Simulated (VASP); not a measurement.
# Ca7MoF16 (a cell with a defect) in VASP: notebook

Runs on Ca7MoF16 (a cell with a defect). Level: PBEsol. Tasks: single point.

Program: VASP 6.6.1. These are calculated values, not measurements. Logs are shortened: lines on timing, memory, paths and dates and some standing lists are left out, and cuts for length are marked.

### 1 The cell of the first run

The cell holds a defect, 24 atoms: a = 10.843 Å, b = 5.421 Å, c = 5.421 Å, α = 90.00°, β = 90.00°, γ = 90.00°.

### 2 Single point, PBEsol

INCAR reads:

```
SYSTEM = Ca7MoF16
  PREC = Accurate
  ENCUT = 520
  EDIFF = 1E-6
  ISMEAR = -1
  SIGMA = 0.05
  LREAL = .False.
  LASPH = .True.
  NELM = 120
  ALGO = Normal
  ISIF = 2
  LWAVE = .False.
  LCHARG = .True.
  GGA = PS
  LELF = .True.
  LVHAR = .True.
  NELECT = 194.0
  NBANDS = 116
  GGA_COMPAT = .False.
```

KPOINTS reads:

```
regular mesh
0
Gamma
  1 1 1
  0 0 0
```

POSCAR reads:

```
Ca7MoF16
1.0
   10.8426760000      0.0000000000      0.0000000000
    0.0000000000      5.4213380000      0.0000000000
    0.0000000000      0.0000000000      5.4213380000
F Ca Mo
16 7 1
Direct
    0.3813530000      0.2582650000      0.2638230000
    0.8759570000      0.2294180000      0.2605410000
    0.1336290000      0.7490700000      0.2545250000
    0.6231340000      0.7504950000      0.2355240000
    0.1262280000      0.2482150000      0.7800330000
    0.6246420000      0.2468780000      0.7818940000
    0.1293200000      0.2457980000      0.2501590000
    0.6188470000      0.2503460000      0.2551890000
    0.3694750000      0.7561150000      0.7169560000
    0.8720990000      0.7548920000      0.7479950000
    0.3750890000      0.7382870000      0.2677200000
    0.8728470000      0.7743510000      0.2642910000
    0.3744420000      0.2624990000      0.7556850000
    0.8775750000      0.2411440000      0.7518560000
    0.1359890000      0.7535890000      0.7485020000
    0.6205710000      0.7648430000      0.7573500000
    0.0041750000      0.9997520000      0.9799560000
    0.4993330000      0.9822590000      0.9981280000
    0.2432110000      0.4964930000      0.0160800000
    0.7407900000      0.5139420000      0.0033930000
    0.2635580000      0.0066230000      0.4893500000
    0.7421540000      0.0099990000      0.4927970000
    0.0084630000      0.4899320000      0.4957700000
    0.4912260000      0.4878910000      0.5022070000
```

Potentials or basis: VASP PAW PBE potentials, release 64 (F, Ca_sv, Mo_sv).

Launch:

```sh
$ cat potpaw_PBE.64/F/POTCAR potpaw_PBE.64/Ca_sv/POTCAR potpaw_PBE.64/Mo_sv/POTCAR > POTCAR
$ mpirun -np 1 vasp_gam > vasp.out
```

OUTCAR:

```text
SYSTEM = Ca7MoF16
   PREC = Accurate
   ENCUT = 520
   EDIFF = 1E-6
   ISMEAR = -1
   LREAL = .False.
   LASPH = .True.
   NELM = 120
   ISIF = 2
   GGA = PS
   NELECT = 194.0

 ion  position               nearest neighbor table
   1  0.381  0.258  0.264-  24 2.15  21 2.23  19 2.39  18 2.44
   2  0.876  0.229  0.261-  22 2.26  23 2.38  17 2.41
   3  0.134  0.749  0.255-  19 2.23  23 2.35  21 2.36  17 2.46
   4  0.623  0.750  0.236-  20 2.20  18 2.24  22 2.36  24 2.48
   5  0.126  0.248  0.780-  17 2.18  19 2.25  23 2.39  21 2.53
   6  0.625  0.247  0.782-  20 2.26  18 2.30  22 2.39  24 2.47
   7  0.129  0.246  0.250-  19 2.23  23 2.29  21 2.34  17 2.40
   8  0.619  0.250  0.255-  22 2.27  24 2.32  20 2.38  18 2.39
   9  0.369  0.756  0.717-  21 2.16  24 2.28  18 2.41
  10  0.872  0.755  0.748-  17 2.32  20 2.38  22 2.41  23 2.47
  11  0.375  0.738  0.268-  21 2.24  24 2.25  19 2.37  18 2.39
  12  0.873  0.774  0.264-  22 2.27  17 2.43  20 2.46  23 2.47
  13  0.374  0.262  0.756-  24 2.23  21 2.34  19 2.37  18 2.42
  14  0.878  0.241  0.752-  17 2.26  22 2.39  23 2.40  20 2.50
  15  0.136  0.754  0.749-  17 2.32  19 2.32  21 2.40  23 2.42
  16  0.621  0.765  0.757-  18 2.20  20 2.31  22 2.36  24 2.48
  17  0.004  1.000  0.980-   5 2.18  14 2.26  10 2.32  15 2.32   7 2.40   2 2.41  12 2.43   3 2.46

  18  0.499  0.982  0.998-  16 2.20   4 2.24   6 2.30  11 2.39   8 2.39   9 2.41  13 2.42   1 2.44

  19  0.243  0.496  0.016-   3 2.23   7 2.23   5 2.25  15 2.32  11 2.37  13 2.37   1 2.39
  20  0.741  0.514  0.003-   4 2.20   6 2.26  16 2.31  10 2.38   8 2.38  12 2.46  14 2.50
  21  0.264  0.007  0.489-   9 2.16   1 2.23  11 2.24  13 2.34   7 2.34   3 2.36  15 2.40   5 2.53

  22  0.742  0.010  0.493-   2 2.26   8 2.27  12 2.27  16 2.36   4 2.36  14 2.39   6 2.39  10 2.41

  23  0.008  0.490  0.496-   7 2.29   3 2.35   2 2.38   5 2.39  14 2.40  15 2.42  12 2.47  10 2.47

  24  0.491  0.488  0.502-   1 2.15  13 2.23  11 2.25   9 2.28   8 2.32   6 2.47  16 2.48   4 2.48

  LATTYP: Found a simple tetragonal cell.
 ALAT       =     5.4213380000
 C/A-ratio  =     2.0000000000

  Lattice vectors:

 A1 = (   0.0000000000,   5.4213380000,   0.0000000000)
 A2 = (   0.0000000000,   0.0000000000,   5.4213380000)
 A3 = (  10.8426760000,   0.0000000000,   0.0000000000)

Analysis of symmetry for initial positions (statically):
=====================================================================
 Subroutine PRICEL returns:
 Original cell was already a primitive cell.

 Routine SETGRP: Setting up the symmetry group for a
 simple tetragonal supercell.

 Subroutine GETGRP returns: Found  1 space group operations
 (whereof  1 operations were pure point group operations)
 out of a pool of 16 trial point group operations.

The static configuration has the point symmetry C_1 .

Analysis of symmetry for dynamics (positions and initial velocities):
=====================================================================
 Subroutine PRICEL returns:
 Original cell was already a primitive cell.

 Routine SETGRP: Setting up the symmetry group for a
 simple tetragonal supercell.

 Subroutine GETGRP returns: Found  1 space group operations
 (whereof  1 operations were pure point group operations)
 out of a pool of 16 trial point group operations.

The dynamic configuration has the point symmetry C_1 .

 Subroutine INISYM returns: Found  1 space group operations
 (whereof  1 operations are pure point group operations),
 and found     1 'primitive' translations

----------------------------------------------------------------------------------------

                                     Primitive cell

  volume of cell :     318.6761

  direct lattice vectors                    reciprocal lattice vectors
    10.842676000  0.000000000  0.000000000     0.092228155  0.000000000  0.000000000
     0.000000000  5.421338000  0.000000000     0.000000000  0.184456309  0.000000000
     0.000000000  0.000000000  5.421338000     0.000000000  0.000000000  0.184456309

  length of vectors
    10.842676000  5.421338000  5.421338000     0.092228155  0.184456309  0.184456309

  position of ions in fractional coordinates (direct lattice)
     0.381353000  0.258265000  0.263823000
     0.875957000  0.229418000  0.260541000
     0.133629000  0.749070000  0.254525000
     0.623134000  0.750495000  0.235524000
     0.126228000  0.248215000  0.780033000
     0.624642000  0.246878000  0.781894000
[... 16 lines left out ...]
     0.008463000  0.489932000  0.495770000
     0.491226000  0.487891000  0.502207000

  ion indices of the primitive-cell ions
   primitive index   ion index
                 1           1
                 2           2
                 3           3
                 4           4
                 5           5
                 6           6
[... 16 lines left out ...]
                23          23
                24          24

----------------------------------------------------------------------------------------

 KPOINTS: regular mesh

Automatic generation of k-mesh.
 Grid dimensions read from file:
 generate k-points for:    1    1    1

 Generating k-lattice:

  Cartesian coordinates                     Fractional coordinates (reciprocal lattice)
     0.092228155  0.000000000  0.000000000     1.000000000  0.000000000  0.000000000
     0.000000000  0.184456309  0.000000000     0.000000000  1.000000000  0.000000000
     0.000000000  0.000000000  0.184456309     0.000000000  0.000000000  1.000000000

  Length of vectors
     0.092228155  0.184456309  0.184456309

  Shift w.r.t. Gamma in fractional coordinates (k-lattice)
     0.000000000  0.000000000  0.000000000

 Subroutine IBZKPT returns following result:
 ===========================================

 Found      1 irreducible k-points:

 Following reciprocal coordinates:
            Coordinates               Weight
  0.000000  0.000000  0.000000      1.000000
   k-points           NKPTS =      1   k-points in BZ     NKDIM =      1   number of bands    NBANDS=    116
   number of dos      NEDOS =    301   number of ions     NIONS =     24
   total plane-waves  NPLWV = 134400
   dimension x,y,z NGX =    84 NGY =   40 NGZ =   40
   dimension x,y,z NGXF=   168 NGYF=   80 NGZF=   80
   ions per type =              16   7   1
   NGX,Y,Z   is equivalent  to a cutoff of  12.88, 12.27, 12.27 a.u.
   NGXF,Y,Z  is equivalent  to a cutoff of  25.76, 24.53, 24.53 a.u.
 SYSTEM =  Ca7MoF16
   PREC   = accura    normal or accurate (medium, high low for compatibility)
   ISTART =      0    job   : 0-new  1-cont  2-samecut
   ICHARG =      2    charge: 1-file 2-atom 10-const
   ISPIN  =      1    spin polarized calculation?
   LNONCOLLINEAR =      F non collinear calculations
   LSORBIT =      F    spin-orbit coupling
   LASPH  =      T    aspherical Exc in radial PAW
   ENCUT  =  520.0 eV  38.22 Ry    6.18 a.u.  20.16 10.08 10.08*2*pi/ulx,y,z
   NELM   =    120;   NELMIN=  2; NELMDL= -5     # of ELM steps
   EDIFF  = 0.1E-05   stopping-criterion for ELM
   LREAL  =      F    real-space projection
   EDIFFG = 0.1E-04   stopping-criterion for IOM
   NSW    =      0    number of steps for IOM
   IBRION =     -1    ionic relax: 0-MD 1-quasi-New 2-CG
   NFREE  =      0    steps in history (QN), initial steepest desc. (CG)
   ISIF   =      2    stress and relaxation
   ISYM   =      2    0-nonsym 1-usesym 2-fastsym
   POTIM  = 0.5000    time-step for ionic-motion
   TEBEG  =    0.0;   TEEND  =   0.0 temperature during run
   PSTRESS=    0.0 pullay stress
   NELECT =     194.0000    total number of electrons
   NUPDOWN=      -1.0000    fix difference up-down
   EMIN   =  10.00;   EMAX   =-10.00  energy-range for DOS
   EFERMI =   0.00;   METHOD = LEGACY
   ISMEAR =    -1;   SIGMA  =   0.05  broadening in eV -4-tet -1-fermi 0-gaus
   EFERMI_NEDOS =   21; number of points for ismear=-14 and -15
   IALGO  =     38    algorithm
   IMIX   =      4    mixing-type and parameters
     AMIX     =   0.40;   BMIX     =  1.00
     AMIX_MAG =   1.60;   BMIX_MAG =  1.00
  volume/ion in A,a.u.               =      13.28        89.61
  Fermi-wavevector in a.u.,A,eV,Ry     =   1.387476  2.621950 26.192448  1.925091
  Thomas-Fermi vector in A             =   2.511694
   LORBIT       =      0    0 simple, 1 ext, 2 COOP (PROOUT), +10 PAW based schemes
   GGA     = PS    functional components
   LHFCALC =     F    Hartree Fock is set to
   AEXX    =    0.0000 exact exchange contribution
   IVDW    =     0    specifies the selected vdW correction
   LEPSILON=     F    determine dielectric tensor
   LRPA    =     F    only Hartree local field effects (RPA)
 non-spin polarized calculation
  energy-cutoff  :      520.00
  volume of cell :      318.68
 maximum number of plane-waves:      4315
 NGX is ok and might be reduce to    84
   NGX = 41   NGY = 21   NGZ = 21

 number of electron     194.0000004 magnetization

 Free energy of the ion-electron system (eV)
  ---------------------------------------------------
  ext. energy  EPLUGINS =         0.00000000
  ---------------------------------------------------
  free energy    TOTEN  =      -144.57346459 eV

  energy without entropy =     -144.37499206  energy(sigma->0) =     -144.47422833

 E-fermi :   0.7016     XC(G=0):  -9.9886

 val. band max:        0.6834121161   @ k =   0.0000   0.0000   0.0000
 cond. band min:       1.8626747263   @ k =   0.0000   0.0000   0.0000
 fundamental gap:      1.1792626103
 Fermi energy:         0.7015602020

 k-point     1 :       0.0000    0.0000    0.0000
  band No.  band energies     occupation
      1     -61.8278      2.00000
      2     -37.4158      2.00000
      3     -36.1943      2.00000
      4     -36.1916      2.00000
      5     -35.9305      2.00000
      6     -35.8392      2.00000
[... 101 lines left out ...]
    108       8.4764      0.00000
    109       8.6069      0.00000
 [bands above 109 left out]

------------------------ aborting loop because EDIFF is reached ----------------------------------------

  FORCE on cell =-STRESS in cart. coord.  units (eV):
  Direction    XX          YY          ZZ          XY          YZ          ZX
  --------------------------------------------------------------------------------------
  -------------------------------------------------------------------------------------
  Total      -21.0684581    -13.5805002    -12.6058433     -0.2279546     -0.3461291     -0.6515484
  in kB     -105.9238811    -68.2773883    -63.3771985     -1.1460655     -1.7402005     -3.2757278
  external PRESSURE =     -79.1928226 kB  Pullay stress =       0.0000000 kB

 VOLUME and BASIS-vectors are now :
 -----------------------------------------------------------------------------
  energy-cutoff  :      520.00
  volume of cell :      318.68
      direct lattice vectors                 reciprocal lattice vectors
    10.842676000  0.000000000  0.000000000     0.092228155  0.000000000  0.000000000
     0.000000000  5.421338000  0.000000000     0.000000000  0.184456309  0.000000000
     0.000000000  0.000000000  5.421338000     0.000000000  0.000000000  0.184456309

 POSITION                                       TOTAL-FORCE (eV/Angst)
 -----------------------------------------------------------------------------------
      4.13489      1.40014      1.43027         1.444007      1.097588      0.867606
      9.49772      1.24375      1.41248        -0.379886      0.845212     -0.303866
      1.44890      4.06096      1.37987         0.179488      0.053493     -0.036529
      6.75644      4.06869      1.27686        -1.366222     -0.838235      1.497124
      1.36865      1.34566      4.22882         0.645441      0.355499     -0.864192
      6.77279      1.33841      4.23891        -1.387390      1.012240     -1.573657
[... 16 lines left out ...]
      0.09176      2.65609      2.68774        -0.407838      0.301411      0.317542
      5.32620      2.64502      2.72263        -0.256463      0.504710     -0.009980
 -----------------------------------------------------------------------------------
    total drift:                                0.000777      0.000762     -0.000143

  FREE ENERGIE OF THE ION-ELECTRON SYSTEM (eV)
  ---------------------------------------------------
  free  energy   TOTEN  =      -144.5734645928 eV

  energy  without entropy=     -144.3749920620  energy(sigma->0) =     -144.47422833
```

It took 3 min on 1 thread of Intel Xeon 8259CL, shared host; peak memory 0.33 GiB.

What came out:

- Free energy: -144.5735 eV
- Largest force: 3.338 eV/Å

Forces in eV/Å, atoms in the order of the input:
```
F    1.444  1.098  0.868
F   -0.380  0.845 -0.304
F    0.179  0.053 -0.037
F   -1.366 -0.838  1.497
F    0.645  0.355 -0.864
F   -1.387  1.012 -1.574
F    0.476 -0.056  0.433
F   -1.573  1.304  1.442
F    2.113 -1.746  0.151
F   -0.396 -0.416  0.133
F    1.755 -1.289  0.269
F   -0.269 -0.815 -0.338
F    1.615  1.070 -1.182
F   -0.555  0.476 -0.058
F    0.175 -0.143 -0.078
F   -1.174 -1.420 -1.463
Ca  -0.324 -0.399  0.688
Ca  -0.108  0.382 -0.026
Ca  -1.530  0.349 -0.568
Ca   2.542 -0.300 -0.210
Ca  -3.318 -0.035  0.370
Ca   2.098 -0.293  0.544
Ca  -0.408  0.301  0.318
Mo  -0.256  0.505 -0.010
```

Levels at points of the mesh, in eV from the Fermi level:
```
           k point  band 95  band 96  band 97  band 98  band 99  band 100  band 101  band 102
(0.00, 0.00, 0.00)    -0.14    -0.10    -0.02    -0.02     1.16      1.39      1.50      4.66
```

Caveat: the k points lie up to 1.16 Å⁻¹ apart, too coarse for converged energies, forces and pressures; the cell carries a net charge on a neutralising background, which shifts energy and pressure; the cell is charged against a uniform background, so pressure and absolute levels hang on convention; the PAW data sets were made with another functional, which shifts forces and pressure a little.

### 3 Single point, PBEsol

INCAR reads:

```
ALGO = Normal
EDIFF = 1E-6
ENCUT = 520
GGA = PS
GGA_COMPAT = False
ISIF = 2
ISMEAR = -1
ISYM = 0
LASPH = True
LCHARG = False
LREAL = False
LWAVE = False
NBANDS = 116
NELECT = 194.0
NELM = 120
PREC = Accurate
SIGMA = 0.05
```

KPOINTS reads:

```
Automatic mesh
0
Gamma
  1 1 1
  0.25 0.25 0.25
```

POSCAR is that of step 2.

Potentials or basis: VASP PAW PBE potentials, release 64 (F, Ca_sv, Mo_sv).

Launch:

```sh
$ cat potpaw_PBE.64/F/POTCAR potpaw_PBE.64/Ca_sv/POTCAR potpaw_PBE.64/Mo_sv/POTCAR > POTCAR
$ mpirun -np 1 vasp_std > vasp.out
```

Run time: 12 min. Hardware: 1 thread of Intel Xeon 8259CL, shared host; peak memory 0.4 GiB.

Results (log left out):

- Free energy: -146.8070 eV
- Largest force: 3.599 eV/Å

Forces in eV/Å, atoms in the order of the input:
```
F    1.479  1.127  0.870
F   -0.445  0.821 -0.297
F    0.235  0.086 -0.043
F   -1.536 -0.812  1.567
F    0.816  0.349 -0.949
F   -1.561  0.999 -1.640
F    0.556 -0.077  0.428
F   -1.635  1.291  1.365
F    2.242 -1.848  0.212
F   -0.425 -0.365  0.119
F    1.855 -1.306  0.280
F   -0.303 -0.801 -0.346
F    1.692  1.074 -1.270
F   -0.665  0.451 -0.077
F    0.212 -0.144 -0.021
F   -1.255 -1.455 -1.429
Ca  -0.426 -0.443  0.723
Ca  -0.138  0.448  0.000
Ca  -1.660  0.363 -0.587
Ca   2.894 -0.329 -0.208
Ca  -3.580 -0.007  0.377
Ca   2.387 -0.294  0.569
Ca  -0.528  0.334  0.341
Mo  -0.212  0.539  0.017
```

Levels at points of the mesh, in eV from the Fermi level:
| k point | band 96 | band 97 | band 98 | band 99 | band 100 | band 101 |
| --- | --- | --- | --- | --- | --- | --- |
| (0.25, 0.25, 0.25) | -0.12 | -0.02 | -0.01 | 1.15 | 1.33 | 1.41 |

Caveat: the k points lie up to 0.58 Å⁻¹ apart; the cell carries a net charge on a neutralising background, which shifts energy and pressure; the cell is charged against a uniform background, so pressure and absolute levels hang on convention; the PAW data sets were made with another functional, which shifts forces and pressure a little.
